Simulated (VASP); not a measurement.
CoW3, 4 atoms in the cell. The structure is cubic, space group Pm-3m (No. 221). The conventional cell has a = 3.855 Å, b = 3.855 Å, c = 3.855 Å, α = 90.00°, β = 90.00°, γ = 90.00°. Within 3.6 Å of Co (site symmetry m-3m) lie 12 W at 2.73 Å. W (site symmetry 4/mmm) has 4 Co at 2.73 Å and 8 W at 2.73 Å within 3.6 Å. 

| Quantity | Value |
| --- | --- |
| Program | VASP 6.6.1 |
| Task | single point |
| Functional | PBE |
| Potentials or basis | VASP PAW PBE potentials, release 64 (Co, W_sv) |
| Cutoff | 520 eV |
| k mesh | 6 × 6 × 6 |
| Occupations | fermi-dirac, width 0.1 eV |
| Spin | collinear spin, ferromagnetic start |
| Starting moments | [3.2, 0.0, 0.0, 0.0] μB |
| Dipole correction | no |
| Further INCAR settings | ALGO = Normal; EDIFF = 1e-06; NBANDS = 38 |

Potentials or basis: VASP PAW PBE potentials, release 64 (Co, W_sv).

Run with:

```bash
$ cat potpaw_PBE.64/Co/POTCAR potpaw_PBE.64/W_sv/POTCAR > POTCAR
$ mpirun -np 1 vasp_std > vasp.out
```

Hardware: 1 thread of Intel(R) Xeon(R) Platinum 8488C (Sapphire Rapids) (shared host).

Task: Estimate the wall time of this run.

Result: Wall time 2.2 min on 1 thread of Intel(R) Xeon(R) Platinum 8488C (Sapphire Rapids) (shared host), peak memory 0.22 GiB. Counts: scf iterations 24, k points 20.
